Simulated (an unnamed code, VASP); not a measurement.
C: VASP beside the unnamed code

```
CELL_PARAMETERS angstrom
0.00000 1.76500 1.85219
1.76500 0.00000 1.85219
1.76500 1.76500 0.00000
ATOMIC_POSITIONS crystal
C 0.50000 0.50000 0.50000
C 0.75000 0.75000 0.75000
```

Alike in both runs: task single point; functional LDA; k mesh 12 × 12 × 12; occupations gaussian, width 0.05 eV; no spin polarisation.

```csv
,VASP,unnamed code
version,VASP 6.6.1,unnamed code
potentials or method,"VASP PAW LDA potentials, release 64 (C), cutoff 520 eV","scalar-relativistic, plane waves, PAW"
valence electrons in the cell,8,8
```

```csv
,VASP,unnamed code,unnamed code less VASP
gap on the k mesh at the Fermi level (eV),3.48,3.49,+0.008
least direct gap on the mesh (eV),5.07,5.07,-0.001
pressure (GPa),-18.6,-20.1,-1.45
"traceless stress, the component that is largest in VASP (GPa)",-30.60,-30.64,-0.038
```

LDA's correlation is that of Perdew and Zunger in VASP and of Perdew and Wang (1992) in the unnamed code.

How long it took:

|  | VASP | unnamed code |
| --- | --- | --- |
| wall time | not given | 1.6 s |
| run on | 1 core | 1 thread |
| processor | Intel Xeon 8259CL | Arm Neoverse V2 |
| launch command | `mpirun -np 1 vasp_std > vasp.out` | `dft run input.yaml --threads 1 --pin off --max-ram 2048MiB --backend cpu --events-out ev --progress --plain --runs-dir out` |

Each time is that of a single run on a shared host, so it is rough. A run may also have computed things that aren't shown. The unnamed code was a development build.
